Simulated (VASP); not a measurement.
Ta: single point with PBEsol

Ta:

```
CELL_PARAMETERS angstrom
-3.30256 -3.30256 3.30256
-3.30256 3.30256 -3.30256
3.30256 -3.30256 -3.30256
ATOMIC_POSITIONS crystal
Ta 0.50000 0.44038 0.44038
Ta 0.00000 0.50000 0.50000
Ta 0.50000 0.00000 0.50000
Ta 0.00000 0.00000 0.50000
Ta 0.50000 0.50000 0.00000
Ta 0.00000 0.50000 0.00000
Ta 0.50000 0.00000 0.00000
Ta 0.00000 0.00000 0.00000
```

This cell differs from its parent crystal: atom 1 (Ta) moved +0.394 Å along Cartesian [0 0 1].

```yaml
Program: VASP 6.6.1
Task: single point
Functional: PBEsol
Potentials_or_basis: VASP PAW PBE potentials, release 64 (Ta_pv)
Cutoff: 520 eV
k_mesh: 10 × 10 × 10
Occupations: gaussian, width 0.15 eV
Spin: no spin polarisation
```

```
Pressure               : -0.9 GPa
Largest force          : 3.763 eV/Å
Band gap on the k mesh : zero (bands 44 and 45 overlap by 2.46 eV)
```

Forces in eV/Å, atoms in the order of the input:
```
Ta   0.000  0.000 -3.763
Ta  -0.458 -0.458  0.713
Ta   0.458 -0.458  0.713
Ta   0.000  0.000  0.474
Ta  -0.458  0.458  0.713
Ta   0.000  0.000  0.474
Ta   0.000  0.000 -0.037
Ta   0.458  0.458  0.713
```

Stress tensor (GPa, compression positive):
```
-0.54  0.00  0.00
 0.00 -0.54  0.00
 0.00  0.00 -1.65
```

Levels at points of the mesh, in eV from the Fermi level:
```
           k point  band 41  band 42  band 43  band 44  band 45  band 46  band 47  band 48
(0.00, 0.00, 0.00)     0.64     0.64     1.48     1.55     1.55     1.57     1.67     1.67
(0.50, 0.00, 0.00)    -0.62    -0.57    -0.44    -0.25    -0.19    -0.15     0.89     1.06
(0.00, 0.50, 0.00)    -0.63    -0.61    -0.52    -0.31    -0.24     0.32     0.73     1.27
(0.50, 0.50, 0.50)    -0.86    -0.47     0.61     0.77     0.77     1.11     1.18     1.18
```

Wall time 13 min on 1 thread of Intel(R) Xeon(R) 6975P-C (Granite Rapids) (shared host), peak memory 0.69 GiB.

Caveat: the cell differs from its parent crystal (atom 1 (Ta) moved +0.394 Å along Cartesian [0 0 1]); the PAW data sets were made with another functional, which shifts forces and pressure a little; spin-orbit coupling is left out, which moves the levels of the heavy elements.
